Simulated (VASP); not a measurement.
GaAs: elastic constants with PBE

Crystal: GaAs.

```
Ga As
1.0
     0.00000    2.77570    2.77570
     2.77570    0.00000    2.77570
     2.77570    2.77570    0.00000
Ga As
1 1
Direct
  0.00000 0.00000 0.00000
  0.75000 0.75000 0.75000
```

```json
{
 "Program": "VASP 6.6.1",
 "Task": "elastic constants",
 "Functional": "PBE",
 "Potentials or basis": "VASP PAW PBE potentials, release 64 (Ga_d, As)",
 "Cutoff": "600 eV",
 "k mesh": "12 × 12 × 12",
 "Occupations": "gaussian, width 0.01 eV",
 "Spin": "no spin polarisation",
 "Dipole correction": "no",
 "Ions in elastic constants": "relaxed",
 "Further INCAR settings": "ALGO = Normal; EDIFF = 1e-08; IBRION = 6; POTIM = 0.015; NSW = 1; ISIF = 3"
}
```

| Property | Result |
| --- | --- |
| Elastic constants C11, C12, C44 | 136, 77, 58 GPa |
| Voigt bulk modulus | 97 GPa |
| Highest phonon frequency at Γ, LO-TO splitting left out | 286 cm⁻¹ |

Phonon frequencies in cm⁻¹ (negative: imaginary):
| q point | frequencies |
| --- | --- |
| (0.000, 0.000, 0.000) | 0 0 0 286 286 286 |

Elastic tensor in Voigt notation (GPa, in the Cartesian axes of the cell as first typed):
```
136  77  77   0   0   0
 77 136  77   0   0   0
 77  77 136   0   0   0
  0   0   0  58   0   0
  0   0   0   0  58   0
  0   0   0   0   0  58
```

Clamped-ion elastic tensor (GPa):
```
136  77  77   0   0   0
 77 136  77   0   0   0
 77  77 136   0   0   0
  0   0   0  94   0   0
  0   0   0   0  94   0
  0   0   0   0   0  94
```

It took 17 min on 1 thread of Intel(R) Xeon(R) Platinum 8488C (Sapphire Rapids), with other jobs on the host, peak memory 0.67 GiB.

Pressure term: the cell is under a pressure of 8.2 GPa, the mean of the first three numbers on OUTCAR's first "in kB" line. VASP's IBRION = 6 tables leave the pressure out of the nine constants of the upper-left block (C11, C12, …, C33). This is a convention, and it matters only for a stressed cell: the moduli and the test of stability need the slopes of stress against strain, which include it. So 8.2 GPa was added to those nine, and the others, such as C44, are unchanged. That makes C11 136 GPa in place of 127, and the Voigt bulk modulus 97 GPa in place of 88.

Caveat: the cell is under stress, which shifts elastic constants.
